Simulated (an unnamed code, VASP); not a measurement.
WS2 in VASP and in the unnamed code

```
S W
1.0
     3.15343    0.00000    0.00000
    -1.57672    2.73095    0.00000
     0.00000    0.00000   24.34000
S W
2 1
Direct
  0.66667 0.33333 0.30952
  0.66667 0.33333 0.43693
  0.33333 0.66667 0.37323
```

Alike in both runs: task single point; functional LDA; k mesh 12 × 12 × 1; occupations gaussian, width 0.04 eV; no spin polarisation.

|  | VASP | unnamed code |
| --- | --- | --- |
| version | VASP 6.6.1 | unnamed code |
| potentials or method | VASP PAW LDA potentials, release 64 (S, W_sv), cutoff 400 eV | scalar-relativistic, plane waves, PAW |
| valence electrons in the cell | 26 | 26 |

|  | VASP | unnamed code | unnamed code less VASP |
| --- | --- | --- | --- |
| gap on the k mesh at the Fermi level (eV) | 1.87 | 1.86 | -0.012 |
| least direct gap on the mesh (eV) | 1.87 | 1.86 | -0.012 |
| rms of the force components (eV/Å) | 0.019 | 0.004 | -0.0152 |

LDA's correlation is that of Perdew and Zunger in VASP and of Perdew and Wang (1992) in the unnamed code. The unnamed code's warnings: xc potential rough in thin density.

Neither program's run includes spin-orbit coupling.

How long it took:

- unnamed code: 4.4 s of wall time on 2 threads of an AMD EPYC 7R43 (Zen 3), started by `dft run input.yaml --threads 2 --pin off --max-ram 5120MiB --backend cpu --events-out ev --progress --plain --runs-dir out`.

Each time is that of a single run on a host shared with other jobs, which can slow it. A run may also have computed things that aren't shown. The unnamed code was a development build.
